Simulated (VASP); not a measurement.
# BAs (P1) in VASP: further runs

BAs is run at these levels: PBE; tasks: single point.

All numbers are computed with VASP 6.6.1; they aren't measurements. Logs are shortened: lines on timing, memory, paths and dates and some standing lists are left out, and cuts for length are marked.

**1. The cell of the first run**

The typed cell holds 16 atoms: a = 6.765 Å, b = 6.765 Å, c = 6.765 Å, α = 60.00°, β = 60.00°, γ = 60.00°.

**2. Single point, PBE**

File INCAR:

```
SYSTEM = BAs
  ALGO = Normal
  EDIFF = 1E-6
  ENCUT = 520
  GGA = PE
  ISIF = 2
  ISMEAR = -1
  LASPH = .TRUE.
  LCHARG = .FALSE.
  LREAL = Auto
  LWAVE = .FALSE.
  NBANDS = 46
  NELM = 60
  PREC = Accurate
  SIGMA = 0.02
```

File KPOINTS:

```
k-points
0
G
  2 2 2
  0 0 0
```

File POSCAR:

```
BAs
1.0
    0.0000000000      4.7837397954      4.7837397954
    4.7837397954      0.0000000000      4.7837397954
    4.7837397954      4.7837397954      0.0000000000
B As
8 8
Direct
    0.0010900467      0.0034007912      0.0017121542
    0.0010651708     -0.0023348887      0.4969763410
   -0.0033134118      0.5098856970     -0.0011153408
    0.0000872748      0.5029662153      0.4906340228
    0.4946104097      0.0083092939      0.0038458404
    0.5000766351      0.0039944689      0.5014698965
    0.5033468798      0.4987841317      0.0026670556
    0.5065638190      0.4941007666      0.4952578111
    0.1201289210      0.1291814619      0.1288154303
    0.1152660938      0.1287367261      0.6250114195
    0.1319628632      0.6304291473      0.1173040391
    0.1276737503      0.6265006309      0.6204739653
    0.6266146630      0.1181453265      0.1289276855
    0.6347250540      0.1152835488      0.6318777001
    0.6207789568      0.6343729237      0.1224930755
    0.6266592934      0.6256073967      0.6272025922
```

Potentials or basis: VASP PAW PBE potentials, release 64 (B, As).

Run with:

```console
cat potpaw_PBE.64/B/POTCAR potpaw_PBE.64/As/POTCAR > POTCAR
mpirun -np 1 vasp_std > vasp.out
```

OUTCAR:

```text
SYSTEM = BAs
   EDIFF = 1E-6
   ENCUT = 520
   GGA = PE
   ISIF = 2
   ISMEAR = -1
   LASPH = .TRUE.
   LREAL = Auto
   NELM = 60
   PREC = Accurate

 ion  position               nearest neighbor table
   1  0.001  0.003  0.002-   9 2.05  11 2.06  13 2.07  10 2.08
   2  0.001  0.998  0.497-  14 2.03   9 2.03  12 2.05  10 2.06
   3  0.997  0.510  0.999-  11 2.07  15 2.08  12 2.09   9 2.10
   4  0.000  0.503  0.491-  11 2.06  16 2.06  10 2.07  12 2.10
   5  0.495  0.008  0.004-  13 2.03  14 2.06  15 2.07   9 2.07
   6  0.500  0.004  0.501-  13 2.06  14 2.08  16 2.09  10 2.13
[... 8 lines left out ...]
  15  0.621  0.634  0.122-   7 2.06   8 2.06   5 2.07   3 2.08
  16  0.627  0.626  0.627-   4 2.06   7 2.07   6 2.09   8 2.12

  LATTYP: Found a face centered cubic cell.
 ALAT       =     9.5674795908

  Lattice vectors:

 A1 = (   0.0000000000,   4.7837397954,   4.7837397954)
 A2 = (   4.7837397954,   0.0000000000,   4.7837397954)
 A3 = (   4.7837397954,   4.7837397954,   0.0000000000)

Analysis of symmetry for initial positions (statically):
=====================================================================
 Subroutine PRICEL returns:
 Original cell was already a primitive cell.

 Routine SETGRP: Setting up the symmetry group for a
 face centered cubic supercell.

 Subroutine GETGRP returns: Found  1 space group operations
 (whereof  1 operations were pure point group operations)
 out of a pool of 48 trial point group operations.

The static configuration has the point symmetry C_1 .

Analysis of symmetry for dynamics (positions and initial velocities):
=====================================================================
 Subroutine PRICEL returns:
 Original cell was already a primitive cell.

 Routine SETGRP: Setting up the symmetry group for a
 face centered cubic supercell.

 Subroutine GETGRP returns: Found  1 space group operations
 (whereof  1 operations were pure point group operations)
 out of a pool of 48 trial point group operations.

The dynamic configuration has the point symmetry C_1 .

 Subroutine INISYM returns: Found  1 space group operations
 (whereof  1 operations are pure point group operations),
 and found     1 'primitive' translations

----------------------------------------------------------------------------------------

                                     Primitive cell

  volume of cell :     218.9438

  direct lattice vectors                    reciprocal lattice vectors
     0.000000000  4.783739795  4.783739795    -0.104520735  0.104520735  0.104520735
     4.783739795  0.000000000  4.783739795     0.104520735 -0.104520735  0.104520735
     4.783739795  4.783739795  0.000000000     0.104520735  0.104520735 -0.104520735

  length of vectors
     6.765229698  6.765229698  6.765229698     0.181035224  0.181035224  0.181035224

  position of ions in fractional coordinates (direct lattice)
     0.001090047  0.003400791  0.001712154
     0.001065171  0.997665111  0.496976341
     0.996686588  0.509885697  0.998884659
     0.000087275  0.502966215  0.490634023
     0.494610410  0.008309294  0.003845840
     0.500076635  0.003994469  0.501469896
[... 8 lines left out ...]
     0.620778957  0.634372924  0.122493076
     0.626659293  0.625607397  0.627202592

  ion indices of the primitive-cell ions
   primitive index   ion index
                 1           1
                 2           2
                 3           3
                 4           4
                 5           5
                 6           6
[... 8 lines left out ...]
                15          15
                16          16

----------------------------------------------------------------------------------------

 KPOINTS: k-points

Automatic generation of k-mesh.
 Grid dimensions read from file:
 generate k-points for:    2    2    2

 Generating k-lattice:

  Cartesian coordinates                     Fractional coordinates (reciprocal lattice)
    -0.052260368  0.052260368  0.052260368     0.500000000  0.000000000  0.000000000
     0.052260368 -0.052260368  0.052260368     0.000000000  0.500000000  0.000000000
     0.052260368  0.052260368 -0.052260368     0.000000000  0.000000000  0.500000000

  Length of vectors
     0.090517612  0.090517612  0.090517612

  Shift w.r.t. Gamma in fractional coordinates (k-lattice)
     0.000000000  0.000000000  0.000000000

 Subroutine IBZKPT returns following result:
 ===========================================

 Found      8 irreducible k-points:

 Following reciprocal coordinates:
            Coordinates               Weight
  0.000000  0.000000  0.000000      1.000000
  0.500000  0.000000  0.000000      1.000000
  0.000000  0.500000  0.000000      1.000000
  0.000000  0.000000  0.500000      1.000000
  0.500000  0.500000  0.500000      1.000000
  0.500000  0.500000  0.000000      1.000000
  0.000000  0.500000  0.500000      1.000000
  0.500000  0.000000  0.500000      1.000000
[... 28 lines left out ...]
   PSTRESS=    0.0 pullay stress
   NELECT =      64.0000    total number of electrons
   NUPDOWN=      -1.0000    fix difference up-down
   EMIN   =  10.00;   EMAX   =-10.00  energy-range for DOS
   EFERMI =   0.00;   METHOD = LEGACY
   ISMEAR =    -1;   SIGMA  =   0.02  broadening in eV -4-tet -1-fermi 0-gaus
   EFERMI_NEDOS =   21; number of points for ismear=-14 and -15
   IALGO  =     38    algorithm
   IMIX   =      4    mixing-type and parameters
     AMIX     =   0.40;   BMIX     =  1.00
     AMIX_MAG =   1.60;   BMIX_MAG =  1.00
  volume/ion in A,a.u.               =      13.68        92.34
  Fermi-wavevector in a.u.,A,eV,Ry     =   1.086486  2.053160 16.061008  1.180451
  Thomas-Fermi vector in A             =   2.222623
   LORBIT       =      0    0 simple, 1 ext, 2 COOP (PROOUT), +10 PAW based schemes
   GGA     = PE    functional components
   LHFCALC =     F    Hartree Fock is set to
   AEXX    =    0.0000 exact exchange contribution
   IVDW    =     0    specifies the selected vdW correction
   LEPSILON=     F    determine dielectric tensor
   LRPA    =     F    only Hartree local field effects (RPA)
 non-spin polarized calculation
  energy-cutoff  :      520.00
  volume of cell :      218.94
 maximum number of plane-waves:      5961
   NGX = 25   NGY = 25   NGZ = 25

 number of electron      63.9999999 magnetization

 Free energy of the ion-electron system (eV)
  ---------------------------------------------------
  ext. energy  EPLUGINS =         0.00000000
  ---------------------------------------------------
  free energy    TOTEN  =       -89.63127117 eV

  energy without entropy =      -89.63127117  energy(sigma->0) =      -89.63127117

 E-fermi :   6.6686     XC(G=0): -10.5460

 val. band max:        6.1783599520   @ k =   0.0000   0.0000   0.0000
 cond. band min:       7.3856886862   @ k =   0.0000   0.0000   0.0000
 fundamental gap:      1.2073287341
 Fermi energy:         6.6685725747

 k-point     1 :       0.0000    0.0000    0.0000
  band No.  band energies     occupation
      1      -9.2681      2.00000
      2      -6.4811      2.00000
      3      -6.4155      2.00000
      4      -6.3775      2.00000
      5      -6.3581      2.00000
      6      -5.1278      2.00000
[... 36 lines left out ...]
     43       9.3450      0.00000
     44       9.3814      0.00000

 k-point     2 :       0.5000    0.0000    0.0000
  band No.  band energies     occupation
      1      -8.3168      2.00000
      2      -8.2281      2.00000
      3      -6.1489      2.00000
      4      -6.0682      2.00000
      5      -6.0262      2.00000
      6      -5.9406      2.00000
[... 36 lines left out ...]
     43      10.7283      0.00000
     44      10.8647      0.00000

 k-point     3 :       0.0000    0.5000    0.0000
  band No.  band energies     occupation
      1      -8.3649      2.00000
      2      -8.1760      2.00000
      3      -6.1129      2.00000
      4      -6.0954      2.00000
      5      -6.0302      2.00000
      6      -5.9578      2.00000
[... 224 lines left out ...]
     43      11.9241      0.00000
     44      11.9721      0.00000

 k-point     8 :       0.5000    0.0000    0.5000
  band No.  band energies     occupation
      1      -8.0301      2.00000
      2      -7.8338      2.00000
      3      -6.8354      2.00000
      4      -6.7380      2.00000
      5      -6.7203      2.00000
      6      -6.6949      2.00000
[... 36 lines left out ...]
     43      11.9555      0.00000
     44      11.9986      0.00000
 [bands above 44 left out]

------------------------ aborting loop because EDIFF is reached ----------------------------------------

  FORCE on cell =-STRESS in cart. coord.  units (eV):
  Direction    XX          YY          ZZ          XY          YZ          ZX
  --------------------------------------------------------------------------------------
  -------------------------------------------------------------------------------------
  Total        4.8122862      4.7572301      4.8474137      0.3580701      0.1089555     -0.3635129
  in kB       35.2151372     34.8122502     35.4721918      2.6202701      0.7973100     -2.6600991
  external PRESSURE =      35.1665264 kB  Pullay stress =       0.0000000 kB

 VOLUME and BASIS-vectors are now :
 -----------------------------------------------------------------------------
  energy-cutoff  :      520.00
  volume of cell :      218.94
      direct lattice vectors                 reciprocal lattice vectors
     0.000000000  4.783739795  4.783739795    -0.104520735  0.104520735  0.104520735
     4.783739795  0.000000000  4.783739795     0.104520735 -0.104520735  0.104520735
     4.783739795  4.783739795  0.000000000     0.104520735  0.104520735 -0.104520735

 POSITION                                       TOTAL-FORCE (eV/Angst)
 -----------------------------------------------------------------------------------
      0.02446      0.01340      0.02148        -0.259442     -0.329939     -0.101877
      7.14998      2.38250      4.77767         0.165963      0.497736      0.079313
      7.21756      9.54629      7.20705        -0.365355     -0.047703     -0.036973
      4.75312      2.34748      2.40648         0.448572      0.370036      0.086475
      0.05815      2.38448      2.40584        -0.419765      0.028196     -0.353841
      2.41801      4.79114      2.41134         0.035287      0.087203     -0.626767
[... 8 lines left out ...]
      3.62065      3.55562      6.00432        -0.232016      0.560894     -0.156692
      5.99312      5.99815      5.99052        -0.302176     -0.554648     -0.123097
 -----------------------------------------------------------------------------------
    total drift:                               -0.001775      0.004162     -0.008640

  FREE ENERGIE OF THE ION-ELECTRON SYSTEM (eV)
  ---------------------------------------------------
  free  energy   TOTEN  =       -89.6312711713 eV

  energy  without entropy=      -89.6312711713  energy(sigma->0) =      -89.63127117
```

Wall time 2.7 min (1 thread of Intel Xeon Platinum 8259CL at 2.50GHz (Skylake/Cascade Lake), shared host); peak memory 0.36 GiB.

What came out:

| Quantity | Value |
| --- | --- |
| Free energy | -89.6313 eV |
| Pressure | 3.5 GPa |
| Largest force | 1.481 eV/Å |
| Band gap on the k mesh | 1.21 eV |

Forces on the atoms (eV/Å):
```
B   -0.259 -0.330 -0.102
B    0.166  0.498  0.079
B   -0.365 -0.048 -0.037
B    0.449  0.370  0.086
B   -0.420  0.028 -0.354
B    0.035  0.087 -0.627
B   -0.369 -0.044  0.060
B    0.675  0.298  0.083
As   0.016 -0.501  0.618
As  -0.220  0.713  0.785
As   0.113 -0.052 -0.489
As  -0.488  0.326 -0.401
As   0.836  0.082  0.653
As   0.366 -1.433 -0.076
As  -0.232  0.561 -0.157
As  -0.302 -0.555 -0.123
```

Caveat: the k points lie up to 0.57 Å⁻¹ apart; forces of over 1 eV/Å act on the atoms, so gaps and moduli don't describe the material at rest. A k mesh can miss the band edges.

**3. Single point, PBE**

File INCAR:

```
SYSTEM = BAs
PREC = Accurate ; ENCUT = 520
EDIFF = 1E-7 ; ISMEAR = -1
SIGMA = 0.02 ; LREAL = Auto
LASPH = .True. ; NELM = 100
ALGO = Normal ; ISIF = 2
LWAVE = .False. ; LCHARG = .False.
GGA = PE ; NBANDS = 46
```

File KPOINTS:

```
regular mesh
0
Gamma
  2 2 2
  0 0 0
```

File POSCAR:

```
BAs
1.0
    0.0000000000      4.7837397954      4.7837397954
    4.7837397954      0.0000000000      4.7837397954
    4.7837397954      4.7837397954      0.0000000000
B As
8 8
Direct
    0.0046568168      0.0084310606     -0.0079467115
    0.0028822638     -0.0090092693      0.5079287553
    0.0048083719      0.5134662639     -0.0090981119
    0.0068486166      0.5120054821      0.4905360869
    0.4929578323      0.0024436948      0.0065998573
    0.4958186694     -0.0054462619      0.5176097794
    0.5108887825      0.4942844095      0.0066055014
    0.5102271663      0.4925175910      0.5086409596
    0.1137408227      0.1391615197      0.1260751056
    0.1149486643      0.1339095618      0.6249082575
    0.1319043315      0.6336337530      0.1195035734
    0.1311002535      0.6243848177      0.6182266650
    0.6245051211      0.1218088828      0.1373868622
    0.6325819609      0.1135405610      0.6343726101
    0.6224112572      0.6374649606      0.1240239907
    0.6295923543      0.6259044447      0.6231823066
```

Potentials or basis: VASP PAW PBE potentials, release 64 (B, As).

Run with:

```console
cat potpaw_PBE.64/B/POTCAR potpaw_PBE.64/As/POTCAR > POTCAR
mpirun -np 1 vasp_std > vasp.out
```

Run time: 3 min. Hardware: 1 thread of Intel Xeon Platinum 8259CL at 2.50GHz (Skylake/Cascade Lake), shared host; peak memory 0.36 GiB.

Results (log left out):

| Item | Value |
| --- | --- |
| Free energy | -89.5247 eV |
| Pressure | 3.6 GPa |
| Largest force | 1.319 eV/Å |
| Band gap on the k mesh | 1.15 eV |

Forces in eV/Å, atoms in the order of the input:
```
B    0.669  0.097 -0.660
B    0.009 -0.732  0.651
B    0.377 -0.080 -0.546
B   -0.290 -0.333 -0.906
B    0.655 -0.036  0.413
B   -0.173 -0.748  0.347
B    0.032 -0.716  0.111
B   -0.524 -0.864 -0.021
As  -0.400  0.552  0.140
As  -0.410  0.586  0.669
As  -0.456 -0.044  0.224
As   0.213  1.036  0.351
As  -0.257 -0.113 -0.002
As   0.591 -0.559 -0.011
As  -0.486  1.128 -0.482
As   0.451  0.826 -0.277
```

Stress tensor (GPa, compression positive):
```
 3.68  0.26  1.07
 0.26  3.50 -0.22
 1.07 -0.22  3.54
```

Levels at points of the mesh, in eV from the valence-band top:
```csv
k point,band 28,band 29,band 30,band 31,band 32,band 33,band 34,band 35,band 36,band 37
"(0.00, 0.00, 0.00)",-1.85,-1.81,-0.34,-0.17,0.00,1.15,1.17,1.19,1.23,1.32
"(0.50, 0.00, 0.00)",-3.23,-1.48,-1.42,-1.35,-1.10,1.92,2.04,2.07,2.23,2.25
"(0.00, 0.50, 0.00)",-3.17,-1.46,-1.32,-1.23,-1.11,2.09,2.13,2.18,2.21,2.29
"(0.00, 0.00, 0.50)",-3.17,-1.55,-1.38,-1.29,-1.10,1.97,2.03,2.16,2.22,2.27
"(0.50, 0.50, 0.50)",-3.23,-1.42,-1.37,-1.20,-1.17,2.08,2.15,2.18,2.22,2.28
"(0.50, 0.50, 0.00)",-2.83,-2.20,-2.13,-2.07,-2.03,1.44,1.48,3.21,3.29,3.32
"(0.00, 0.50, 0.50)",-2.83,-2.15,-2.11,-2.09,-2.04,1.45,1.46,3.24,3.25,3.31
"(0.50, 0.00, 0.50)",-2.74,-2.24,-2.17,-2.08,-1.97,1.43,1.48,3.17,3.26,3.35
```

Caveat: the k points lie up to 0.57 Å⁻¹ apart; forces of over 1 eV/Å act on the atoms, so gaps and moduli don't describe the material at rest. A k mesh can miss the band edges.

**4. Single point, PBE**

File INCAR:

```
ALGO     = Normal         # electronic algorithm
EDIFF    = 1E-7           # SCF threshold, eV
ENCUT    = 520            # plane-wave cutoff, eV
GGA      = PE             # functional
ISIF     = 2              # what is computed and relaxed
ISMEAR   = -1             # smearing method
LASPH    = T              # aspherical terms in the spheres
LCHARG   = T              # write CHGCAR
LELF     = T              # ELF
LREAL    = Auto         
LVHAR    = T            
LWAVE    = F              # write WAVECAR
NBANDS   = 46             # bands
NELM     = 100            # most SCF steps
PREC     = Accurate       # precision mode
SIGMA    = 0.02           # smearing width, eV
```

File KPOINTS:

```
k-points
0
Gamma
  2 2 2
```

File POSCAR:

```
BAs
1.0
    0.0000000000      4.7837397954      4.7837397954
    4.7837397954      0.0000000000      4.7837397954
    4.7837397954      4.7837397954      0.0000000000
B As
8 8
Direct
   -0.0156635819      0.0103445217      0.0100786209
    0.0052733846      0.0141789694      0.4843015296
    0.0034958005      0.5139409970     -0.0046593253
   -0.0012658506      0.4967553842      0.5003462986
    0.4948667990      0.0112228094      0.0104980626
    0.4906845063      0.0035198403      0.5070810921
    0.5011687722      0.5116262808     -0.0046965347
    0.5035026157      0.5004884468      0.4949526106
    0.1192770770      0.1420818291      0.1155525851
    0.1178947903      0.1306732863      0.6271083145
    0.1327396613      0.6333335695      0.1230010463
    0.1337622921      0.6226826975      0.6207225156
    0.6155892933      0.1291169726      0.1429879193
    0.6251208527      0.1200875308      0.6362376781
    0.6297192424      0.6302556429      0.1286263523
    0.6314795807      0.6208124035      0.6291669549
```

Run with:

```console
cat potpaw_PBE.64/B/POTCAR potpaw_PBE.64/As/POTCAR > POTCAR
mpirun -np 1 vasp_std > vasp.out
```

It took 4 min on 1 thread of Intel Xeon Platinum 8259CL at 2.50GHz (Skylake/Cascade Lake), shared host; peak memory 0.35 GiB.

It converged, with:

```
Free energy            : -89.4917 eV
Pressure               : 3.6 GPa
Largest force          : 1.363 eV/Å
Band gap on the k mesh : 1.07 eV
```

Forces in eV/Å, atoms in the order of the input:
```
B   -0.759  0.136  0.480
B    0.068  0.547 -1.247
B   -0.112 -0.021  0.054
B    0.276  0.310  1.011
B   -0.584 -0.057 -0.356
B    0.267  1.037 -0.191
B    0.146  1.073 -0.226
B    0.278  1.009 -0.276
As   0.065  0.549  0.040
As  -0.159  0.326 -0.460
As   0.334 -0.538 -0.597
As   0.612 -0.913  0.315
As  -0.139 -0.878  0.600
As  -0.221 -0.509  0.650
As  -0.108 -0.766  0.241
As   0.036 -1.305 -0.036
```

Stress tensor (GPa, compression positive):
```
 3.69  0.17 -1.19
 0.17  3.63  0.07
-1.19  0.07  3.62
```

Levels at points of the mesh, in eV from the valence-band top:
```csv
k point,band 29,band 30,band 31,band 32,band 33,band 34,band 35,band 36
"(0.00, 0.00, 0.00)",-1.79,-0.41,-0.21,0.00,1.07,1.13,1.18,1.20
"(0.50, 0.00, 0.00)",-1.57,-1.34,-1.30,-1.10,2.06,2.09,2.13,2.15
"(0.00, 0.50, 0.00)",-1.60,-1.43,-1.33,-1.20,1.91,1.95,2.08,2.15
"(0.00, 0.00, 0.50)",-1.51,-1.36,-1.30,-1.13,2.00,2.04,2.06,2.23
"(0.50, 0.50, 0.50)",-1.60,-1.44,-1.33,-1.12,1.96,2.03,2.06,2.12
"(0.50, 0.50, 0.00)",-2.24,-2.20,-2.14,-2.01,1.38,1.43,3.18,3.20
"(0.00, 0.50, 0.50)",-2.24,-2.15,-2.13,-2.08,1.38,1.43,3.19,3.20
"(0.50, 0.00, 0.50)",-2.33,-2.21,-2.04,-2.04,1.41,1.42,3.14,3.16
```

Caveat: the k points lie up to 0.57 Å⁻¹ apart; forces of over 1 eV/Å act on the atoms, so gaps and moduli don't describe the material at rest. A k mesh can miss the band edges.
